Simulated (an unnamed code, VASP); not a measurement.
**Mo6CO in VASP and in the unnamed code**

The input INCAR:

```
PREC = Accurate ; ENCUT = 520
EDIFF = 1E-7 ; ISMEAR = 0
SIGMA = 0.1 ; LREAL = False
LASPH = True ; NELM = 100
ALGO = Normal ; ISIF = 2
LWAVE = False ; LCHARG = False
LDIPOL = True ; IDIPOL = 3
DIPOL = 0.5 0.5 0.319 ; GGA = PE
NBANDS = 57
```

Contents of KPOINTS:

```
regular mesh
0
Gamma
  6 6 1
```

The input POSCAR:

```
Mo6CO
1.0
    4.4695355114      0.0000000000      0.0000000000
   -2.2347677557      3.8707312960      0.0000000000
    0.0000000000      0.0000000000     22.2594351375
Mo C O
6 1 1
Direct
    0.6666666667      0.3333333333      0.1796990793
    0.3333333333      0.6666666667      0.2206857490
    0.0000000000      0.0000000000      0.2616724188
    0.6666666667      0.3333333333      0.2990140341
    0.3333333333      0.6666666667      0.3355214634
    0.0000000000      0.0000000000      0.3710532224
    0.1666666667      0.3333333333      0.4438313496
    0.3165091527      0.6330183053      0.4438313496
```

Input for the unnamed code:

```yaml
crystal:
  lattice:
    - [4.4695355114, 0.0, 0.0]
    - [-2.2347677557, 3.870731296, 0.0]
    - [0.0, 0.0, 22.2594351375]
  atoms:
    - { symbol: Mo, position: [0.6666666667, 0.3333333333, 0.1796990793] }
    - { symbol: Mo, position: [0.3333333333, 0.6666666667, 0.220685749] }
    - { symbol: Mo, position: [0.0, 0.0, 0.2616724188] }
    - { symbol: Mo, position: [0.6666666667, 0.3333333333, 0.2990140341] }
    - { symbol: Mo, position: [0.3333333333, 0.6666666667, 0.3355214634] }
    - { symbol: Mo, position: [0.0, 0.0, 0.3710532224] }
    - { symbol: C, position: [0.1666666667, 0.3333333333, 0.4438313496] }
    - { symbol: O, position: [0.3165091527, 0.6330183053, 0.4438313496] }
basis:
  ecutwfc: 420
kpoints:
  mp_grid: { grid: [6, 6, 1] }
hamiltonian:
  xc: pbe
scf:
  occupations: { method: gaussian, width: 0.1 }
output:
  forces: true
  eigenvalues: true
  write_density: true
  write_potential: true
  elf: true
  volumetric_format: npy
efield:
  axis: 3
  dipole_correction: true
  ramp_width: 0.04
```

Alike in both runs: task single point; functional PBE; k mesh 6 × 6 × 1; occupations gaussian, width 0.1 eV; no spin polarisation.

|  | VASP | unnamed code |
| --- | --- | --- |
| version | VASP 6.6.1 | unnamed code |
| potentials or method | VASP PAW PBE potentials, release 64 (Mo_sv, C, O) | scalar-relativistic, plane waves, PAW |
| plane-wave cutoff (eV) | 520 | 420 |
| valence electrons in the cell | 94 | 94 |

|  | VASP | unnamed code | unnamed code less VASP |
| --- | --- | --- | --- |
| gap on the k mesh at the Fermi level (eV) | none | none | - |
| rms of the force components (eV/Å) | 1.404 | 1.233 | -0.1713 |

Atom by atom the forces differ by 0.231 eV/Å (rms over components). A gap of «none» marks a metal or a gap that the smearing closes. The unnamed code's warnings: xc potential rough in thin density.

Noted on VASP's run: the standard files for N, O and F lose accuracy on very short bonds.

Run times:

|  | VASP | unnamed code |
| --- | --- | --- |
| wall time | not given | 5.6 s |
| run on | 1 core | 2 threads |
| processor | Intel Xeon 6975P-C (Granite Rapids) | AMD EPYC 9R45 (Zen 5) |
| launch command | `mpirun -np 1 vasp_std > vasp.out` | `dft run input.yaml --threads 2 --pin off --max-ram 6144MiB --backend cpu --events-out ev --progress --plain --runs-dir out` |

Each time is that of a single run on a shared host, so it is rough. A time includes anything else that the run computed. The unnamed code was a development build.
